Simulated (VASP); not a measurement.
# H4C16Cl3 in VASP: a series of runs, part 2 of 2

VASP 6.6.1.

## (3) Single point, PBEsol

INCAR reads:

```
  PREC = Accurate
  ENCUT = 520
  EDIFF = 1E-6
  ISMEAR = -1
  SIGMA = 0.05
  LREAL = F
  LASPH = T
  NELM = 120
  ALGO = Normal
  ISIF = 2
  LWAVE = F
  LCHARG = F
  GGA = PS
  NBANDS = 62
  GGA_COMPAT = F
  NELMDL = -8
```

KPOINTS reads:

```
Automatic mesh
0
Gamma
  3 3 1
```

POSCAR reads:

```
H4C16Cl3
1.0
    5.0487420000      0.0000000000      0.0000000000
    2.5243710000      4.3723390000      0.0000000000
    0.0000000000      0.0000000000     18.4864260000
H C Cl
4 16 3
Direct
    0.1666721879      0.1666613682      0.0540937442
    0.6666779319      0.1666613682      0.0540937442
    0.1666715721      0.6666683439      0.0540937442
    0.6666575092      0.6666683439      0.0540937442
    0.1666721879      0.1666613682      0.1135968629
    0.6666779319      0.1666613682      0.1135968629
    0.1666715721      0.6666683439      0.1135968629
    0.6666575092      0.6666683439      0.1135968629
   -0.1666613682      0.3333227364      0.1414713693
    0.3333443758      0.3333227364      0.1414713693
   -0.1666619840      0.8333297121      0.1414713693
    0.3333437600      0.8333297121      0.1414713693
   -0.1544496512      0.3395207920      0.2282377351
    0.3332052562      0.3510706741      0.2278536695
   -0.1575266005      0.8523355577      0.2256791010
    0.3302878345      0.8465720522      0.2300282380
    0.0017147400      0.0187542640      0.2506487733
    0.5139362785      0.0098116820      0.2522661763
    0.0038458972      0.5119227946      0.2519848888
    0.5047979891      0.5155364211      0.2507136858
    0.4901009513      0.0118472058      0.3523233750
   -0.0043622734      0.5173661054      0.3505328721
    0.4995640532      0.5082176839      0.3525505687
```

Potentials or basis: VASP PAW PBE potentials, release 64 (H, C, Cl).

Launch:

```bash
$ cat potpaw_PBE.64/H/POTCAR potpaw_PBE.64/C/POTCAR potpaw_PBE.64/Cl/POTCAR > POTCAR
$ mpirun -np 1 vasp_std > vasp.out
```

OUTCAR:

```text
PREC = Accurate
   ENCUT = 520
   EDIFF = 1E-6
   ISMEAR = -1
   LREAL = F
   LASPH = T
   NELM = 120
   ISIF = 2
   GGA = PS
   NELMDL = -8

 ion  position               nearest neighbor table
   1  0.167  0.167  0.054-   5 1.10
   2  0.667  0.167  0.054-   6 1.10
   3  0.167  0.667  0.054-   7 1.10
   4  0.667  0.667  0.054-   8 1.10
   5  0.167  0.167  0.114-   1 1.10  12 1.55   9 1.55  10 1.55
   6  0.667  0.167  0.114-   2 1.10   9 1.55  11 1.55  10 1.55
   7  0.167  0.667  0.114-   3 1.10  11 1.55  12 1.55  10 1.55
   8  0.667  0.667  0.114-   4 1.10  12 1.55  11 1.55   9 1.55
   9  0.833  0.333  0.141-   6 1.55   5 1.55   8 1.55  13 1.61
  10  0.333  0.333  0.141-   6 1.55   5 1.55   7 1.55  14 1.60
  11  0.833  0.833  0.141-   6 1.55   7 1.55   8 1.55  15 1.56
  12  0.333  0.833  0.141-   8 1.55   5 1.55   7 1.55  16 1.64
  13  0.846  0.340  0.228-  17 1.46  19 1.51  20 1.55   9 1.61
  14  0.333  0.351  0.228-  19 1.51  20 1.53  18 1.56  10 1.60
  15  0.842  0.852  0.226-  17 1.50  18 1.52  11 1.56  19 1.57
  16  0.330  0.847  0.230-  17 1.49  20 1.50  18 1.57  12 1.64
  17  0.002  0.019  0.251-  13 1.46  16 1.49  15 1.50
  18  0.514  0.010  0.252-  15 1.52  14 1.56  16 1.57  21 1.85
  19  0.004  0.512  0.252-  14 1.51  13 1.51  15 1.57  22 1.82
  20  0.505  0.516  0.251-  16 1.50  14 1.53  13 1.55  23 1.88
  21  0.490  0.012  0.352-  18 1.85  23 2.52  22 2.53  22 2.53  23 2.53
  22  0.996  0.517  0.351-  19 1.82  23 2.52  21 2.53  21 2.53  23 2.53
  23  0.500  0.508  0.353-  20 1.88  21 2.52  22 2.52  22 2.53  21 2.53

  LATTYP: Found a hexagonal cell.
 ALAT       =     5.0487421480
 C/A-ratio  =     3.6615904434

  Lattice vectors:

 A1 = (  -2.5243710000,  -4.3723390000,   0.0000000000)
 A2 = (   5.0487420000,   0.0000000000,   0.0000000000)
 A3 = (   0.0000000000,   0.0000000000,  18.4864260000)

Analysis of symmetry for initial positions (statically):
[... 169 lines left out ...]
  Fermi-wavevector in a.u.,A,eV,Ry     =   0.985420  1.862174 13.211981  0.971053
  Thomas-Fermi vector in A             =   2.116726
   LORBIT       =      0    0 simple, 1 ext, 2 COOP (PROOUT), +10 PAW based schemes
   GGA     = PS    functional components
   LHFCALC =     F    Hartree Fock is set to
   AEXX    =    0.0000 exact exchange contribution
   IVDW    =     0    specifies the selected vdW correction
   LEPSILON=     F    determine dielectric tensor
   LRPA    =     F    only Hartree local field effects (RPA)
 non-spin polarized calculation
  energy-cutoff  :      520.00
  volume of cell :      408.08
 maximum number of plane-waves:     11049
 NGX is ok and might be reduce to    40
   NGX = 19   NGY = 19   NGZ = 69

 number of electron      89.0000002 magnetization

 Free energy of the ion-electron system (eV)
  ---------------------------------------------------
  ext. energy  EPLUGINS =         0.00000000
  ---------------------------------------------------
  free energy    TOTEN  =      -167.23224575 eV

  energy without entropy =     -167.17536720  energy(sigma->0) =     -167.20380648

 E-fermi :   1.8006     XC(G=0):  -5.3644

 val. band max:        1.7637473754   @ k =   0.3333   0.0000   0.0000
 cond. band min:       1.8097581331   @ k =  -0.3333   0.3333   0.0000
 fundamental gap:      0.0460107578
 Fermi energy:         1.8006106294

 k-point     1 :       0.0000    0.0000    0.0000
  band No.  band energies     occupation
      1     -20.3396      2.00000
      2     -18.5013      2.00000
      3     -16.3823      2.00000
      4     -15.8252      2.00000
      5     -15.6482      2.00000
      6     -14.8703      2.00000
[... 284 lines left out ...]
     55       7.1427      0.00000
     56       7.2008      0.00000
 [bands above 56 left out]

------------------------ aborting loop because EDIFF is reached ----------------------------------------

  FORCE on cell =-STRESS in cart. coord.  units (eV):
  Direction    XX          YY          ZZ          XY          YZ          ZX
  --------------------------------------------------------------------------------------
  -------------------------------------------------------------------------------------
  Total       14.0413092     14.8476158     -6.9725800     -0.9757027     -3.3921471     -2.2820805
  in kB       55.1274907     58.2931254    -27.3749998     -3.8307001    -13.3178863     -8.9596610
  external PRESSURE =      28.6818721 kB  Pullay stress =       0.0000000 kB

 VOLUME and BASIS-vectors are now :
 -----------------------------------------------------------------------------
  energy-cutoff  :      520.00
  volume of cell :      408.08
      direct lattice vectors                 reciprocal lattice vectors
     5.048742000  0.000000000  0.000000000     0.198069143 -0.114355268  0.000000000
     2.524371000  4.372339000  0.000000000     0.000000000  0.228710537  0.000000000
     0.000000000  0.000000000 18.486426000     0.000000000  0.000000000  0.054093744

 POSITION                                       TOTAL-FORCE (eV/Angst)
 -----------------------------------------------------------------------------------
      1.26220      0.72870      1.00000         0.059857      0.032192     -0.316763
      3.78660      0.72870      1.00000         0.010274      0.069655     -0.306329
      2.52440      2.91490      1.00000         0.028787      0.011169     -0.326513
      5.04870      2.91490      1.00000         0.042655      0.046068     -0.488757
      1.26220      0.72870      2.10000        -0.079076     -0.074815      1.802523
      3.78660      0.72870      2.10000         0.091204      0.013105      1.724459
[... 15 lines left out ...]
      6.33274      2.26210      6.48010         0.113098      0.096941     -0.522388
      3.80510      2.22210      6.51740         0.112400     -0.259672     -0.494889
 -----------------------------------------------------------------------------------
    total drift:                               -0.000044      0.000006      0.000164

  FREE ENERGIE OF THE ION-ELECTRON SYSTEM (eV)
  ---------------------------------------------------
  free  energy   TOTEN  =      -167.2322457547 eV

  energy  without entropy=     -167.1753671969  energy(sigma->0) =     -167.20380648
```

OSZICAR:

```text
N       E                     dE             d eps       ncg     rms          rms(c)
DAV:   1     0.679580385688E+03    0.67958E+03   -0.39190E+04   620   0.121E+03
DAV:   2    -0.875255779818E+02   -0.76711E+03   -0.73601E+03   888   0.285E+02
DAV:   3    -0.174561391916E+03   -0.87036E+02   -0.86163E+02   744   0.984E+01
[... 25 lines left out ...]
DAV:  29    -0.167232226559E+03   -0.37188E-04   -0.23750E-06   504   0.421E-03    0.580E-03
DAV:  30    -0.167232235407E+03   -0.88483E-05   -0.35340E-07   504   0.181E-03    0.423E-03
DAV:  31    -0.167232243864E+03   -0.84565E-05   -0.90319E-07   482   0.353E-03    0.306E-03
DAV:  32    -0.167232245121E+03   -0.12576E-05   -0.15168E-07   544   0.170E-03    0.215E-03
DAV:  33    -0.167232245755E+03   -0.63348E-06   -0.10537E-07   490   0.136E-03
   1 F= -.16723225E+03 E0= -.16720381E+03  d E =-.568786E-01
```

Wall time 12 min (1 thread of Intel Xeon 8259CL, shared host); peak memory 0.56 GiB.

Results:

- Free energy: -167.2322 eV
- Largest force: 2.134 eV/Å
- Band gap on the k mesh: zero (an odd number of electrons rules out a gap without spin polarisation)

Forces on the atoms (eV/Å):
```
H    0.060  0.032 -0.317
H    0.010  0.070 -0.306
H    0.029  0.011 -0.327
H    0.043  0.046 -0.489
C   -0.079 -0.075  1.803
C    0.091  0.013  1.724
C    0.062  0.115  1.611
C   -0.049  0.004  1.364
C    0.510  0.821 -0.838
C    0.226  0.438 -0.590
C    0.050  0.235 -1.175
C    0.647  0.053 -0.558
C   -1.297  0.314 -1.328
C    0.496 -1.565 -0.831
C   -0.526 -0.721  0.725
C    0.779  0.717 -1.853
C    0.021 -1.329  0.624
C   -1.667  0.349  0.510
C    0.175  0.880  0.637
C   -0.096 -0.324  1.322
Cl   0.289  0.077 -0.689
Cl   0.113  0.097 -0.522
Cl   0.112 -0.260 -0.495
```

Levels at points of the mesh, in eV from the Fermi level:
```tsv
k point	band 42	band 43	band 44	band 45	band 46	band 47	band 48	band 49
(0.00, 0.00, 0.00)	-0.94	-0.72	0.13	0.18	0.64	1.81	2.35	2.47
```

Caveat: the k points lie up to 0.48 Å⁻¹ apart, too coarse for converged energies and pressures of a metal; there is no dipole correction, which matters where the two faces differ; the PAW data sets were made with another functional, which shifts forces and pressure a little; an odd number of electrons without spin polarisation forces a metal; a magnetic or distorted state may lie lower.

## (4) Single point, PBEsol

INCAR reads:

```
PREC = Accurate
ENCUT = 520
EDIFF = 1E-6
ISMEAR = -1
SIGMA = 0.05
LREAL = F
LASPH = T
NELM = 120
ALGO = Normal
ISIF = 2
LWAVE = F
LCHARG = T
GGA = PS
LELF = T
LVHAR = T
NBANDS = 62
GGA_COMPAT = F
NELMDL = -8
```

KPOINTS reads:

```
regular mesh
0
Gamma
  3 3 1
```

POSCAR reads:

```
H4C16Cl3
1.0
    5.0487420000      0.0000000000      0.0000000000
    2.5243710000      4.3723390000      0.0000000000
    0.0000000000      0.0000000000     18.4864260000
H C Cl
4 16 3
Direct
    0.1666721879      0.1666613682      0.0540937442
    0.6666779319      0.1666613682      0.0540937442
    0.1666715721      0.6666683439      0.0540937442
    0.6666575092      0.6666683439      0.0540937442
    0.1666721879      0.1666613682      0.1135968629
    0.6666779319      0.1666613682      0.1135968629
    0.1666715721      0.6666683439      0.1135968629
    0.6666575092      0.6666683439      0.1135968629
   -0.1666613682      0.3333227364      0.1414713693
    0.3333443758      0.3333227364      0.1414713693
   -0.1666619840      0.8333297121      0.1414713693
    0.3333437600      0.8333297121      0.1414713693
   -0.1684597668      0.3430200632      0.2265283728
    0.3213621435      0.3513451267      0.2234991231
   -0.1625277640      0.8376980833      0.2253166729
    0.3284313663      0.8361428517      0.2283729694
   -0.0115190640      0.0159868665      0.2501727484
    0.5029341464      0.0061065713      0.2521958544
    0.0067533652      0.5066624523      0.2496318109
    0.4998180390      0.5094527208      0.2551169166
    0.4992851447     -0.0001829684      0.3485854973
   -0.0148459961      0.5229237715      0.3504138658
    0.5022092385      0.4912016200      0.3507546564
```

Launch:

```bash
$ cat potpaw_PBE.64/H/POTCAR potpaw_PBE.64/C/POTCAR potpaw_PBE.64/Cl/POTCAR > POTCAR
$ mpirun -np 1 vasp_std > vasp.out
```

Wall time 12 min (1 thread of Intel Xeon 8259CL, shared host); peak memory 0.56 GiB.

It converged, with:

* Free energy: -167.1058 eV
* Largest force: 3.999 eV/Å
* Band gap on the k mesh: zero (an odd number of electrons rules out a gap without spin polarisation)

Forces in eV/Å, atoms in the order of the input:
```
H    0.023  0.018 -0.285
H   -0.026  0.037 -0.275
H   -0.002  0.013 -0.323
H    0.009  0.039 -0.507
C   -0.139 -0.110  1.754
C    0.103 -0.040  1.674
C    0.043  0.188  1.230
C   -0.049  0.016  0.990
C   -0.057  0.904 -0.921
C    0.099  0.511 -1.490
C   -0.275 -0.096 -1.281
C    0.352 -0.379 -0.397
C   -0.131 -1.240 -0.134
C    2.274 -2.653  1.944
C    0.162  1.603  0.372
C   -0.061  2.049 -0.515
C    1.104 -1.532  0.047
C   -1.186 -0.326 -0.470
C   -2.321  0.940  1.156
C   -0.386  0.044 -1.330
Cl  -0.972  0.929 -0.340
Cl   1.207 -1.227 -0.724
Cl   0.229  0.311 -0.175
```

Levels at points of the mesh, in eV from the Fermi level:
```csv
k point,band 42,band 43,band 44,band 45,band 46,band 47,band 48,band 49
"(0.00, 0.00, 0.00)",-0.97,-0.66,0.07,0.15,0.78,1.78,2.39,2.69
```

Caveat: the k points lie up to 0.48 Å⁻¹ apart, too coarse for converged energies and pressures of a metal; the atoms stand as in a frame of molecular dynamics; there is no dipole correction, which matters where the two faces differ; the PAW data sets were made with another functional, which shifts forces and pressure a little; an odd number of electrons without spin polarisation forces a metal; a magnetic or distorted state may lie lower.

## (5) The runs side by side

| cell | gap on the mesh (eV) | largest force (eV/Å) |
| --- | --- | --- |
| as given, atomic positions A | none | 1.62 |
| as given, atomic positions B | none | 2.13 |
| as given, atomic positions C | none | 4.00 |

Alike in all rows: task single point; level PBEsol; potentials or basis VASP PAW PBE potentials, release 64 (H, C, Cl); no spin polarisation; k mesh 3 × 3 × 1; cutoff (eV) 520; smearing fermi-dirac 0.05 eV.

Caveats: all runs use coarse meshes; there is no dipole correction, which matters where the two faces differ; the PAW data sets were made with another functional, which shifts forces and pressure a little; an odd number of electrons without spin polarisation forces a metal; a magnetic or distorted state may lie lower; the atoms stand as in a frame of molecular dynamics (at least some runs).

Total energies depend on the potentials used, so only differences within one code and one set of settings carry meaning.

The gap in the log of VASP goes by the Fermi energy; the results here count the filled bands.